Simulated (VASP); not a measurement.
# Si18CN24 (a cell with a defect) in VASP: relaxation of the atoms with PBE

Aim: the relaxation of the atoms of Si18CN24 (a cell with a defect) with PBE.

Everything below comes from runs of VASP 6.6.1. Logs are shortened: lines on timing, memory, paths and dates and some standing lists are left out, and cuts for length are marked.

## (1) The cell of the first run

The cell holds a defect, 43 atoms: a = 7.663 Å, b = 7.663 Å, c = 8.778 Å, α = 90.00°, β = 90.00°, γ = 120.00°.

## (2) Relaxation of the atoms, PBE

File INCAR:

```
SYSTEM = Si18CN24
PREC     = Accurate       ! precision mode
ENCUT    = 520            ! plane-wave cutoff, eV
EDIFF    = 1E-7           ! SCF threshold, eV
ISMEAR   = -1             ! smearing method
SIGMA    = 0.01           ! smearing width, eV
LREAL    = Auto         
LASPH    = .TRUE.         ! aspherical terms in the spheres
NELM     = 60             ! most SCF steps
ALGO     = Normal         ! electronic algorithm
ISIF     = 2              ! what is computed and relaxed
LWAVE    = .FALSE.        ! write WAVECAR
LCHARG   = .FALSE.        ! write CHGCAR
GGA      = PE             ! functional
IBRION   = 2              ! ionic algorithm
NSW      = 90             ! ionic steps
EDIFFG   = -0.02          ! ionic threshold
```

File KPOINTS:

```
Automatic mesh
0
Gamma
  1 1 1
  0.25 0.25 0.25
```

File POSCAR:

```
Si18CN24
1.0
    7.6633883300      0.0000000000      0.0000000000
   -3.8316941700      6.6366889800      0.0000000000
    0.0000000000      0.0000000000      8.7784169900
Si N C
18 24 1
Direct
    0.2310993400      0.8249884700      0.2500000000
    0.4061108600      0.2310993400      0.0833333300
    0.8249884700      0.5938891400      0.0833333300
    0.1750115300      0.4061108600      0.2500000000
    0.5938891400      0.7689006600      0.2500000000
    0.7689006600      0.1750115300      0.0833333300
    0.2310993400      0.8249884700      0.5833333300
    0.4061108600      0.2310993400      0.4166666700
    0.8249884700      0.5938891400      0.4166666700
    0.1750115300      0.4061108600      0.5833333300
    0.5938891400      0.7689006600      0.5833333300
    0.7689006600      0.1750115300      0.4166666700
    0.2310993400      0.8249884700      0.9166666700
    0.4061108600      0.2310993400      0.7500000000
    0.8249884700      0.5938891400      0.7500000000
    0.1750115300      0.4061108600      0.9166666700
    0.5938891400      0.7689006600      0.9166666700
    0.7689006600      0.1750115300      0.7500000000
    0.3333333300      0.6666666700      0.2500000000
    0.6666666700      0.3333333300      0.0833333300
    0.9691753800      0.6699950300      0.2500000000
    0.2991803500      0.9691753800      0.0833333300
    0.6699950300      0.7008196500      0.0833333300
    0.3300049700      0.2991803500      0.2500000000
    0.0308246200      0.3300049700      0.0833333300
    0.7008196500      0.0308246200      0.2500000000
    0.3333333300      0.6666666700      0.5833333300
    0.6666666700      0.3333333300      0.4166666700
    0.9691753800      0.6699950300      0.5833333300
    0.2991803500      0.9691753800      0.4166666700
    0.6699950300      0.7008196500      0.4166666700
    0.3300049700      0.2991803500      0.5833333300
    0.0308246200      0.3300049700      0.4166666700
    0.7008196500      0.0308246200      0.5833333300
    0.3333333300      0.6666666700      0.9166666700
    0.6666666700      0.3333333300      0.7500000000
    0.9691753800      0.6699950300      0.9166666700
    0.2991803500      0.9691753800      0.7500000000
    0.6699950300      0.7008196500      0.7500000000
    0.3300049700      0.2991803500      0.9166666700
    0.0308246200      0.3300049700      0.7500000000
    0.7008196500      0.0308246200      0.9166666700
    0.0000000000      0.0000000000      0.6666670000
```

Potentials or basis: VASP PAW PBE potentials, release 64 (Si, N, C).

The run is started by

```console
> cat potpaw_PBE.64/Si/POTCAR potpaw_PBE.64/N/POTCAR potpaw_PBE.64/C/POTCAR > POTCAR
> mpirun -np 1 vasp_std > vasp.out
```

OUTCAR:

```text
SYSTEM = Si18CN24
   PREC = Accurate
   ENCUT = 520
   EDIFF = 1E-7
   ISMEAR = -1
   LREAL = Auto
   LASPH = .TRUE.
   NELM = 60
   ISIF = 2
   GGA = PE
   IBRION = 2
   NSW = 90
   EDIFFG = -0.02

 ion  position               nearest neighbor table
   1  0.231  0.825  0.250-  19 1.74  21 1.75  22 1.75  30 1.75   7 2.93  13 2.93   5 3.02   4 3.02
                             9 3.07   3 3.07   2 3.07   8 3.07
   2  0.406  0.231  0.083-  20 1.74  22 1.75  40 1.75  24 1.75  14 2.93   8 2.93   6 3.02   3 3.02
                            16 3.07   4 3.07  13 3.07   1 3.07
   3  0.825  0.594  0.083-  20 1.74  23 1.75  37 1.75  21 1.75  15 2.93   9 2.93   2 3.02   6 3.02
                            17 3.07   5 3.07  13 3.07   1 3.07
   4  0.175  0.406  0.250-  19 1.74  24 1.75  25 1.75  33 1.75  10 2.93  16 2.93   5 3.02   1 3.02
                             2 3.07   8 3.07  12 3.07   6 3.07
   5  0.594  0.769  0.250-  19 1.74  26 1.75  23 1.75  31 1.75  11 2.93  17 2.93   1 3.02   4 3.02
                             3 3.07   9 3.07  12 3.07   6 3.07
   6  0.769  0.175  0.083-  20 1.74  25 1.75  42 1.75  26 1.75  18 2.93  12 2.93   2 3.02   3 3.02
                            16 3.07  17 3.07   4 3.07   5 3.07
   7  0.231  0.825  0.583-  27 1.74  29 1.75  30 1.75  38 1.75   1 2.93  13 2.93  11 3.02  10 3.02
                             9 3.07   8 3.07  15 3.07  14 3.07
   8  0.406  0.231  0.417-  28 1.74  30 1.75  32 1.75  24 1.75  14 2.93   2 2.93  12 3.02   9 3.02
                            10 3.07   4 3.07   7 3.07   1 3.07
   9  0.825  0.594  0.417-  28 1.74  31 1.75  29 1.75  21 1.75  15 2.93   3 2.93   8 3.02  12 3.02
[... 41 lines left out ...]
  41  0.031  0.330  0.750-  18 1.75  16 1.75  10 1.75
  42  0.701  0.031  0.917-  17 1.75   6 1.75  18 1.75
  43  0.000  0.000  0.667-

  LATTYP: Found a hexagonal cell.
 ALAT       =     7.6633883300
 C/A-ratio  =     1.1455007383

  Lattice vectors:

 A1 = (   7.6633883300,   0.0000000000,   0.0000000000)
 A2 = (  -3.8316941700,   6.6366889800,   0.0000000000)
 A3 = (   0.0000000000,   0.0000000000,   8.7784169900)

Analysis of symmetry for initial positions (statically):
=====================================================================
 Subroutine PRICEL returns:
 Original cell was already a primitive cell.

 Routine SETGRP: Setting up the symmetry group for a
 hexagonal supercell.

 Subroutine GETGRP returns: Found  6 space group operations
 (whereof  3 operations were pure point group operations)
 out of a pool of 24 trial point group operations.

The static configuration has the point symmetry C_3 .
 The point group associated with its full space group is S_6 .

[... 202 lines left out ...]
   LRPA    =     F    only Hartree local field effects (RPA)
 conjugate gradient relaxation of ions
 non-spin polarized calculation
  energy-cutoff  :      520.00
  volume of cell :      446.47
 maximum number of plane-waves:     12026
 NGX is ok and might be reduce to    60
   NGX = 29   NGY = 29   NGZ = 33

--------------------------------------- Ionic step        1  -------------------------------------------

 number of electron     195.9999995 magnetization

 Free energy of the ion-electron system (eV)
  ---------------------------------------------------
  ext. energy  EPLUGINS =         0.00000000
  ---------------------------------------------------
  free energy    TOTEN  =      -344.11531199 eV

  energy without entropy =     -344.11524139  energy(sigma->0) =     -344.11527669

------------------------ aborting loop because EDIFF is reached ----------------------------------------

  FORCE on cell =-STRESS in cart. coord.  units (eV):
  Direction    XX          YY          ZZ          XY          YZ          ZX
  --------------------------------------------------------------------------------------
  -------------------------------------------------------------------------------------
  Total        1.8268401      1.8268401      0.4261052     -0.0000001      0.0000000      0.0000000
  in kB        6.5557534      6.5557534      1.5291107     -0.0000003      0.0000000      0.0000000
  external PRESSURE =       4.8802059 kB  Pullay stress =       0.0000000 kB
[... 212 lines left out ...]
  FREE ENERGIE OF THE ION-ELECTRON SYSTEM (eV)
  ---------------------------------------------------
  free  energy   TOTEN  =      -344.1675268788 eV

  energy  without entropy=     -344.1675132887  energy(sigma->0) =     -344.16752008

[... ionic steps 4 to 11 ...]

--------------------------------------- Ionic step       12  -------------------------------------------

 number of electron     195.9999997 magnetization

------------------------ aborting loop because EDIFF is reached ----------------------------------------
[... 149 lines left out ...]
--------------------------------------- Ionic step       14  -------------------------------------------

 number of electron     195.9999998 magnetization

 Free energy of the ion-electron system (eV)
  ---------------------------------------------------
  ext. energy  EPLUGINS =         0.00000000
  ---------------------------------------------------
  free energy    TOTEN  =      -344.20744678 eV

  energy without entropy =     -344.20743396  energy(sigma->0) =     -344.20744037

 E-fermi :   8.9927     XC(G=0): -10.8968

 val. band max:        8.8914483861   @ k =  -0.2500   0.5000   0.2500
 cond. band min:       9.0960052651   @ k =  -0.2500   0.5000   0.2500
 fundamental gap:      0.2045568790
 Fermi energy:         8.9926531014

 k-point     1 :       0.2500    0.2500    0.2500
  band No.  band energies     occupation
      1     -10.9685      2.00000
      2     -10.5073      2.00000
      3     -10.4257      2.00000
      4     -10.3578      2.00000
      5      -9.9316      2.00000
      6      -9.8229      2.00000
[... 102 lines left out ...]
    109      12.4124      0.00000
    110      12.5373      0.00000

 k-point     2 :      -0.2500    0.5000    0.2500
  band No.  band energies     occupation
      1     -10.9683      2.00000
      2     -10.5064      2.00000
      3     -10.4260      2.00000
      4     -10.3587      2.00000
      5      -9.9351      2.00000
      6      -9.8215      2.00000
[... 102 lines left out ...]
    109      12.4080      0.00000
    110      12.4192      0.00000
 [bands above 110 left out]

------------------------ aborting loop because EDIFF is reached ----------------------------------------

  FORCE on cell =-STRESS in cart. coord.  units (eV):
  Direction    XX          YY          ZZ          XY          YZ          ZX
  --------------------------------------------------------------------------------------
  -------------------------------------------------------------------------------------
  Total        1.0324902      1.0324902      0.1112670     -0.0000001      0.0000000      0.0000000
  in kB        3.7051688      3.7051688      0.3992899     -0.0000002      0.0000000      0.0000000
  external PRESSURE =       2.6032092 kB  Pullay stress =       0.0000000 kB
[... 58 lines left out ...]
  FREE ENERGIE OF THE ION-ELECTRON SYSTEM (eV)
  ---------------------------------------------------
  free  energy   TOTEN  =      -344.2074467832 eV

  energy  without entropy=     -344.2074339596  energy(sigma->0) =     -344.20744037

 reached required accuracy - stopping structural energy minimisation
```

Run time: 36 min. Hardware: 1 thread of Intel Xeon Platinum 8259CL at 2.50GHz (Skylake/Cascade Lake), shared host; peak memory 0.64 GiB.

Results:

- Free energy: -344.2074 eV
- Energy gained by relaxing: 2.1 meV/atom
- Ionic steps: 14
- Pressure after relaxing: 0.3 GPa
- Largest force after relaxing: 0.019 eV/Å
- Band gap on the k mesh: 0.20 eV

Forces in eV/Å, atoms in the order of the input:
```
Si   0.002  0.010 -0.003
Si  -0.008  0.006  0.003
Si   0.010  0.004  0.003
Si  -0.010 -0.004 -0.003
Si   0.008 -0.006 -0.003
Si  -0.002 -0.010  0.003
Si  -0.006  0.010 -0.015
Si   0.009  0.002 -0.005
Si  -0.003 -0.009 -0.005
Si  -0.006 -0.010 -0.015
Si   0.012  0.000 -0.015
Si  -0.006  0.007 -0.005
Si   0.006 -0.007  0.005
Si  -0.012  0.000  0.015
Si   0.006  0.010  0.015
Si   0.003  0.009  0.005
Si  -0.009 -0.002  0.005
Si   0.006 -0.010  0.015
N    0.000  0.000  0.004
N    0.000  0.000 -0.004
N   -0.002 -0.015  0.005
N    0.012 -0.009 -0.005
N   -0.014 -0.006 -0.005
N    0.014  0.006  0.005
N    0.002  0.015 -0.005
N   -0.012  0.009  0.005
N    0.000  0.000  0.006
N    0.000  0.000  0.005
N    0.008  0.002 -0.008
N    0.001 -0.004  0.011
N   -0.004  0.002  0.011
N   -0.006  0.006 -0.008
N    0.003  0.003  0.011
N   -0.002 -0.008 -0.008
N    0.000  0.000 -0.005
N    0.000  0.000 -0.006
N   -0.003 -0.003 -0.011
N    0.002  0.008  0.008
N    0.006 -0.006  0.008
N    0.004 -0.002 -0.011
N   -0.008 -0.002  0.008
N   -0.001  0.004 -0.011
C    0.000  0.000  0.000
```

Stress tensor (GPa, compression positive):
```
0.37 0.00 0.00
0.00 0.37 0.00
0.00 0.00 0.04
```

The path:
```csv
step,energy change (eV),largest force (eV/Å),pressure (GPa)
1,0.0000,0.5075,0.49
2,-0.0231,0.5979,0.45
3,-0.0522,0.2803,0.45
4,-0.0760,0.2310,0.38
5,-0.0765,0.2029,0.38
6,-0.0859,0.1207,0.33
7,-0.0869,0.0807,0.34
8,-0.0893,0.0632,0.32
9,-0.0893,0.0635,0.32
10,-0.0909,0.0386,0.30
11,-0.0910,0.0447,0.30
12,-0.0917,0.0355,0.28
13,-0.0918,0.0306,0.28
14,-0.0921,0.0189,0.26
```

Final structure:
```yaml
crystal:
  lattice:
    - [7.66339, 0.00000, 0.00000]
    - [-3.83169, 6.63669, 0.00000]
    - [0.00000, 0.00000, 8.77842]
  atoms:
    - { symbol: Si, position: [0.23221, 0.82571, 0.24913] }
    - { symbol: Si, position: [0.40650, 0.23221, 0.08420] }
    - { symbol: Si, position: [0.82571, 0.59350, 0.08420] }
    - { symbol: Si, position: [0.17429, 0.40650, 0.24913] }
    - { symbol: Si, position: [0.59350, 0.76779, 0.24913] }
    - { symbol: Si, position: [0.76779, 0.17429, 0.08420] }
    - { symbol: Si, position: [0.23231, 0.82603, 0.58138] }
    - { symbol: Si, position: [0.40593, 0.23109, 0.41673] }
    - { symbol: Si, position: [0.82517, 0.59407, 0.41673] }
    - { symbol: Si, position: [0.17397, 0.40628, 0.58138] }
    - { symbol: Si, position: [0.59372, 0.76769, 0.58138] }
    - { symbol: Si, position: [0.76891, 0.17483, 0.41673] }
    - { symbol: Si, position: [0.23109, 0.82517, 0.91660] }
    - { symbol: Si, position: [0.40628, 0.23231, 0.75195] }
    - { symbol: Si, position: [0.82603, 0.59372, 0.75195] }
    - { symbol: Si, position: [0.17483, 0.40593, 0.91660] }
    - { symbol: Si, position: [0.59407, 0.76891, 0.91660] }
    - { symbol: Si, position: [0.76769, 0.17397, 0.75195] }
    - { symbol: N, position: [0.33333, 0.66667, 0.24789] }
    - { symbol: N, position: [0.66667, 0.33333, 0.08544] }
    - { symbol: N, position: [0.97015, 0.67113, 0.25065] }
    - { symbol: N, position: [0.29902, 0.97015, 0.08268] }
    - { symbol: N, position: [0.67113, 0.70098, 0.08268] }
    - { symbol: N, position: [0.32887, 0.29902, 0.25065] }
    - { symbol: N, position: [0.02985, 0.32887, 0.08268] }
    - { symbol: N, position: [0.70098, 0.02985, 0.25065] }
    - { symbol: N, position: [0.33333, 0.66667, 0.58138] }
    - { symbol: N, position: [0.66667, 0.33333, 0.41744] }
    - { symbol: N, position: [0.96938, 0.66633, 0.58488] }
    - { symbol: N, position: [0.30343, 0.96995, 0.41521] }
    - { symbol: N, position: [0.66652, 0.69657, 0.41521] }
    - { symbol: N, position: [0.33367, 0.30305, 0.58488] }
    - { symbol: N, position: [0.03005, 0.33348, 0.41521] }
    - { symbol: N, position: [0.69695, 0.03062, 0.58488] }
    - { symbol: N, position: [0.33333, 0.66667, 0.91589] }
    - { symbol: N, position: [0.66667, 0.33333, 0.75195] }
    - { symbol: N, position: [0.96995, 0.66652, 0.91812] }
    - { symbol: N, position: [0.30305, 0.96938, 0.74846] }
    - { symbol: N, position: [0.66633, 0.69695, 0.74846] }
    - { symbol: N, position: [0.33348, 0.30343, 0.91812] }
    - { symbol: N, position: [0.03062, 0.33367, 0.74846] }
    - { symbol: N, position: [0.69657, 0.03005, 0.91812] }
    - { symbol: C, position: [0.00000, 0.00000, 0.66667] }
```

Caveat: semilocal functionals underestimate gaps, and a narrow one can read as zero.
